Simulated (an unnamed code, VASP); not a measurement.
# GaN: VASP beside the unnamed code

```
Ga N
1.0
    -0.71249    1.95933    1.95933
     1.95933   -0.71249    1.95933
     1.95933    1.95933   -0.71249
Ga N
1 1
Cartesian
  0.0000 0.0000 0.0000
  2.4046 2.4046 2.4046
```

Alike in both runs: task single point; functional r2SCAN; k mesh 12 × 12 × 12; occupations gaussian, width 0.05 eV; no spin polarisation.

```csv
,VASP,unnamed code
version,VASP 6.6.1,unnamed code
potentials or method,"VASP PAW PBE potentials, release 64 (Ga_d, N), cutoff 520 eV","scalar-relativistic, plane waves, PAW"
valence electrons in the cell,18,18
```

|  | VASP | unnamed code | unnamed code less VASP |
| --- | --- | --- | --- |
| rms of the force components (eV/Å) | 16.997 | 17.134 | +0.1375 |

VASP's potentials were made for PBE, not for r2SCAN. Atom by atom the forces differ by 0.137 eV/Å (rms over components). With one functional, cell and mesh, what is left measures potentials, basis and numerics.

Cost of the runs:

- unnamed code: 24 s of wall time on 1 thread of an Intel Xeon at 2.5 GHz (Skylake/Cascade Lake), started by `dft run input.yaml --threads 1 --pin off --max-ram 2560MiB --backend cpu --events-out ev --progress --plain --runs-dir out`.

Each time is that of a single run on a host shared with other jobs, which can slow it. A run may also have computed things that aren't shown. The unnamed code was a development build. These times show the scale of the cost.
